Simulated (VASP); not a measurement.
Wanted: the native input for a VASP 6.6.1 run.

```
Task                   : relaxation of the atoms
Functional             : PBE
Dispersion             : D3(BJ)
Potentials or basis    : VASP PAW PBE potentials, release 64 (C, Au)
Cutoff                 : 520 eV
k mesh                 : 2 × 2 × 1
Occupations            : fermi-dirac, width 0.05 eV
Spin                   : collinear spin
Starting moments       : [0.0, 0.0, 0.0, 0.0, 0.0, 0.0, 0.0, 0.0, 0.0, 0.0, 0.0, 0.0, 0.0, 0.0, 0.0, 0.0, 0.0, 0.0, 1.0] μB
Dipole correction      : no
Further INCAR settings : LREAL = Auto; ALGO = Normal; EDIFF = 1e-06; IBRION = 2; EDIFFG = -0.03; NSW = 80
```

The structure of AuC18 lies in POSCAR:

```
AuC18
1.0
    7.3980000000      0.0000000000      0.0000000000
   -3.6990000000      6.4068560000      0.0000000000
    0.0000000000      0.0000000000     11.0000000000
C Au
18 1
Direct
    0.0000000000      0.0000000000      0.0909091000
    0.2222222000      0.1111111000      0.0909091000
    0.0000000000      0.3333333000      0.0909091000
    0.2222222000      0.4444444000      0.0909091000
    0.0000000000      0.6666667000      0.0909091000
    0.2222222000      0.7777778000      0.0909091000
    0.3333333000      0.0000000000      0.0909091000
    0.5555556000      0.1111111000      0.0909091000
    0.3333333000      0.3333333000      0.0909091000
    0.5555556000      0.4444444000      0.0909091000
    0.3333333000      0.6666667000      0.0909091000
    0.5555556000      0.7777778000      0.0909091000
    0.6666667000      0.0000000000      0.0909091000
    0.8888889000      0.1111111000      0.0909091000
    0.6666667000      0.3333333000      0.0909091000
    0.8888889000      0.4444444000      0.0909091000
    0.6666667000      0.6666667000      0.0909091000
    0.8888889000      0.7777778000      0.0909091000
    0.7765993000      0.8873586000      0.2400000000
```

One way to write it, as run:

INCAR

```
SYSTEM = AuC18
ALGO = Normal ; EDIFF = 1E-6
EDIFFG = -0.03 ; ENCUT = 520
GGA = PE ; IBRION = 2
ISIF = 2 ; ISMEAR = -1
ISPIN = 2 ; IVDW = 12
LASPH = .TRUE. ; LCHARG = .FALSE.
LMAXMIX = 4 ; LORBIT = 11
LREAL = Auto ; LWAVE = .FALSE.
MAGMOM = 0 0 0 0 0 0 0 0 0 0 0 0 0 0 0 0 0 0 1 ; NELM = 150
NSW = 80 ; PREC = Accurate
SIGMA = 0.05
```

KPOINTS

```
k-points
0
G
  2 2 1
  0 0 0
```

Potentials or basis: VASP PAW PBE potentials, release 64 (C, Au).

Launch:

```console
$ cat potpaw_PBE.64/C/POTCAR potpaw_PBE.64/Au/POTCAR > POTCAR
$ mpirun -np 4 vasp_std > vasp.out
```

It gave:

| Item | Value |
| --- | --- |
| Energy gained by relaxing | 152.3 meV/atom |
| Ionic steps | 30 |
| Largest force after relaxing | 0.018 eV/Å |
| Band gap on the k mesh | 0.04 eV |
| Net moment | 0.80 μB per cell |
| Site moments | C +0.00; Au +0.32 μB |
| Valence electrons inside the program's atomic spheres | C 2.65; Au 9.54 |
| Dispersion energy per atom | -0.098 eV |

Caveat: the k points lie up to 0.49 Å⁻¹ apart; a moment this small can come from the mesh or the smearing; there is no dipole correction, which matters where the two faces differ; spin-orbit coupling is left out, which moves the levels of the heavy elements.

Wall time 27 min on 4 MPI ranks on Intel(R) Xeon(R) Platinum 8488C (Sapphire Rapids) (shared host), peak memory 0.34 GiB a rank.
